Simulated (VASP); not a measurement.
# Sc (R-3m) in VASP: single point with LDA

Aim: the single point of Sc with LDA.

Program: VASP 6.6.1. These are calculated values, not measurements. Logs are shortened: lines on timing, memory, paths and dates and some standing lists are left out, and cuts for length are marked.

### Step 1. The cell of the first run

Symmetry: R-3m, No. 166, trigonal system. The conventional cell has a = 3.587 Å, b = 3.587 Å, c = 18.395 Å, α = 90.00°, β = 90.00°, γ = 120.00°. Sc (site symmetry -3m) has 6 Sc at 3.59 Å within 4.7 Å.

### Step 2. Single point, LDA

The input, INCAR:

```
SYSTEM = Sc
PREC = Accurate ; ENCUT = 500
EDIFF = 1E-6 ; ISMEAR = -1
SIGMA = 0.15 ; LREAL = .FALSE.
LASPH = .TRUE. ; NELM = 120
ALGO = Normal ; ISIF = 2
LWAVE = .FALSE. ; LCHARG = .FALSE.
NBANDS = 12 ; GGA_COMPAT = .FALSE.
```

The input, KPOINTS:

```
regular mesh
0
G
  8 8 8
  0 0 0
```

The input, POSCAR:

```
Sc
1.0
    1.7932740000      1.0353470000      6.1318140000
   -1.7932740000      1.0353470000      6.1318140000
    0.0000000000     -2.0706940000      6.1318140000
Sc
1
Direct
    0.0000000000      0.0000000000      0.0000000000
```

Potentials or basis: VASP PAW LDA potentials, release 64 (Sc_sv).

The run is started by

```console
cat potpaw_LDA.64/Sc_sv/POTCAR > POTCAR
mpirun -np 1 vasp_std > vasp.out
```

OUTCAR:

```text
SYSTEM = Sc
   PREC = Accurate
   ENCUT = 500
   EDIFF = 1E-6
   ISMEAR = -1
   LREAL = .FALSE.
   LASPH = .TRUE.
   NELM = 120
   ISIF = 2

 ion  position               nearest neighbor table
   1  0.000  0.000  0.000-

  LATTYP: Found a trigonal (rhomboedric) cell.
 ALAT       =     6.4720103507
 COS(alpha) =     0.8464517423

  Lattice vectors:

 A1 = (   1.7932740000,   1.0353470000,   6.1318140000)
 A2 = (  -1.7932740000,   1.0353470000,   6.1318140000)
 A3 = (   0.0000000000,  -2.0706940000,   6.1318140000)

Analysis of symmetry for initial positions (statically):
=====================================================================
 Subroutine PRICEL returns:
 Original cell was already a primitive cell.

 Routine SETGRP: Setting up the symmetry group for a
 trigonal (rhombohedral) supercell.

 Subroutine GETGRP returns: Found 12 space group operations
 (whereof 12 operations were pure point group operations)
 out of a pool of 12 trial point group operations.

The static configuration has the point symmetry D_3d.

Analysis of symmetry for dynamics (positions and initial velocities):
=====================================================================
 Subroutine PRICEL returns:
 Original cell was already a primitive cell.

 Routine SETGRP: Setting up the symmetry group for a
 trigonal (rhombohedral) supercell.

 Subroutine GETGRP returns: Found 12 space group operations
 (whereof 12 operations were pure point group operations)
 out of a pool of 12 trial point group operations.

The dynamic configuration has the point symmetry D_3d.

 Subroutine INISYM returns: Found 12 space group operations
 (whereof 12 operations are pure point group operations),
 and found     1 'primitive' translations

----------------------------------------------------------------------------------------

                                     Primitive cell

  volume of cell :      68.3082

  direct lattice vectors                    reciprocal lattice vectors
     1.793274000  1.035347000  6.131814000     0.278819634  0.160976626  0.054361292
    -1.793274000  1.035347000  6.131814000    -0.278819634  0.160976626  0.054361292
     0.000000000 -2.070694000  6.131814000     0.000000000 -0.321953252  0.054361292

  length of vectors
     6.472010351  6.472010351  6.472010242     0.326510356  0.326510356  0.326510408

  position of ions in fractional coordinates (direct lattice)
     0.000000000  0.000000000  0.000000000

  ion indices of the primitive-cell ions
[... 74 lines left out ...]
   EDIFF  = 0.1E-05   stopping-criterion for ELM
   LREAL  =      F    real-space projection
   EDIFFG = 0.1E-04   stopping-criterion for IOM
   NSW    =      0    number of steps for IOM
   IBRION =     -1    ionic relax: 0-MD 1-quasi-New 2-CG
   NFREE  =      0    steps in history (QN), initial steepest desc. (CG)
   ISIF   =      2    stress and relaxation
   ISYM   =      2    0-nonsym 1-usesym 2-fastsym
   POTIM  = 0.5000    time-step for ionic-motion
   TEBEG  =    0.0;   TEEND  =   0.0 temperature during run
   PSTRESS=    0.0 pullay stress
   NELECT =      11.0000    total number of electrons
   NUPDOWN=      -1.0000    fix difference up-down
   EMIN   =  10.00;   EMAX   =-10.00  energy-range for DOS
   EFERMI =   0.00;   METHOD = LEGACY
   ISMEAR =    -1;   SIGMA  =   0.15  broadening in eV -4-tet -1-fermi 0-gaus
   EFERMI_NEDOS =   21; number of points for ismear=-14 and -15
   IALGO  =     38    algorithm
   IMIX   =      4    mixing-type and parameters
     AMIX     =   0.40;   BMIX     =  1.00
     AMIX_MAG =   1.60;   BMIX_MAG =  1.00
  volume/ion in A,a.u.               =      68.31       460.97
  Fermi-wavevector in a.u.,A,eV,Ry     =   0.890666  1.683114 10.793306  0.793286
  Thomas-Fermi vector in A             =   2.012386
   LORBIT       =      0    0 simple, 1 ext, 2 COOP (PROOUT), +10 PAW based schemes
   GGA     = CA    functional components
   LHFCALC =     F    Hartree Fock is set to
   AEXX    =    0.0000 exact exchange contribution
   IVDW    =     0    specifies the selected vdW correction
   LEPSILON=     F    determine dielectric tensor
   LRPA    =     F    only Hartree local field effects (RPA)
 non-spin polarized calculation
  energy-cutoff  :      500.00
  volume of cell :       68.31
 maximum number of plane-waves:      1762
   NGX = 23   NGY = 23   NGZ = 23

 number of electron      11.0000000 magnetization

 Free energy of the ion-electron system (eV)
  ---------------------------------------------------
  ext. energy  EPLUGINS =         0.00000000
  ---------------------------------------------------
  free energy    TOTEN  =        -4.70516902 eV

  energy without entropy =       -4.39353648  energy(sigma->0) =       -4.54935275

 E-fermi :  -0.5801     XC(G=0):  -6.1869

 val. band max:       -0.5903202511   @ k =   0.2500   0.2500   0.1250
 cond. band min:      -0.5773981956   @ k =  -0.3750   0.1250   0.1250
 fundamental gap:      0.0129220555
 Fermi energy:        -0.5801040244

 k-point     1 :       0.0000    0.0000    0.0000
  band No.  band energies     occupation
      1     -50.6598      2.00000
      2     -29.7971      2.00000
      3     -29.4334      2.00000
      4     -29.4334      2.00000
      5      -3.9552      2.00000
      6      -0.6334      1.17579
      7       0.3367      0.00442
      8       0.3367      0.00442
      9       0.6451      0.00057
     10       1.0188      0.00005
     11       1.0188      0.00005
     12       3.5107      0.00000
[... 331 lines left out ...]
 k-point    24 :       0.3750    0.1250    0.1250
  band No.  band energies     occupation
      1     -50.6540      2.00000
      2     -29.7901      2.00000
      3     -29.4898      2.00000
      4     -29.4471      2.00000
      5      -2.8101      2.00000
      6      -0.4644      0.63237
      7      -0.1675      0.12010
      8       0.0642      0.02690
      9       0.8835      0.00012
     10       0.9435      0.00008
     11       1.9671      0.00000
     12       5.1467      0.00000

 [... further k-points ...]
[... 5 lines left out ...]
  --------------------------------------------------------------------------------------
  -------------------------------------------------------------------------------------
  Total       -2.6865976     -2.6865964     -0.5950521     -0.0000000      0.0000000      0.0000000
  in kB      -63.0144860    -63.0144584    -13.9570221     -0.0000000      0.0000000      0.0000000
  external PRESSURE =     -46.6619888 kB  Pullay stress =       0.0000000 kB

 VOLUME and BASIS-vectors are now :
 -----------------------------------------------------------------------------
  energy-cutoff  :      500.00
  volume of cell :       68.31
      direct lattice vectors                 reciprocal lattice vectors
     1.793274000  1.035347000  6.131814000     0.278819634  0.160976626  0.054361292
    -1.793274000  1.035347000  6.131814000    -0.278819634  0.160976626  0.054361292
     0.000000000 -2.070694000  6.131814000     0.000000000 -0.321953252  0.054361292

 POSITION                                       TOTAL-FORCE (eV/Angst)
 -----------------------------------------------------------------------------------
      0.00000      0.00000      0.00000         0.000000     -0.000000      0.000000
 -----------------------------------------------------------------------------------
    total drift:                                0.000000      0.000000      0.000000

  FREE ENERGIE OF THE ION-ELECTRON SYSTEM (eV)
  ---------------------------------------------------
  free  energy   TOTEN  =        -4.7051690197 eV

  energy  without entropy=       -4.3935364772  energy(sigma->0) =       -4.54935275
```

stdout:

```text
POSCAR found type information on POSCAR Sc
 POSCAR found :  1 types and       1 ions
 scaLAPACK will be used
 LDA part: xc-table for (Slater(with rela. corr.)+CA(PZ))
 , standard interpolation
 POSCAR, INCAR and KPOINTS ok, starting setup
 FFT: planning ... GRIDC
 FFT: planning ... GRID_SOFT
 FFT: planning ... GRID
 WAVECAR not read
 entering main loop
```

It took 1.9 min on 1 thread of Intel Xeon 8481C, shared host; peak memory 0.26 GiB.

Results:

```yaml
Free_energy: -4.7052 eV
Pressure: -4.7 GPa
Band_gap_on_the_k_mesh: zero (an odd number of electrons rules out a gap without spin polarisation)
```

Stress tensor (GPa, compression positive):
```
-6.30  0.00  0.00
 0.00 -6.30  0.00
 0.00  0.00 -1.40
```

Levels at points of the mesh, in eV from the Fermi level:
```csv
k point,band 1,band 2,band 3,band 4,band 5,band 6,band 7,band 8,band 9,band 10
"(0.00, 0.00, 0.00)",-50.08,-29.22,-28.85,-28.85,-3.38,-0.05,0.92,0.92,1.23,1.60
"(0.50, 0.00, 0.00)",-50.07,-29.20,-28.97,-28.88,-0.85,0.01,0.69,0.89,1.33,2.31
"(0.50, 0.50, 0.00)",-50.07,-29.20,-28.97,-28.88,-0.83,-0.05,0.79,0.99,1.34,2.31
"(0.50, 0.50, 0.50)",-50.08,-29.22,-28.85,-28.85,-3.19,-0.31,0.49,0.92,0.92,1.60
```

Caveat: the cell stands under tension.
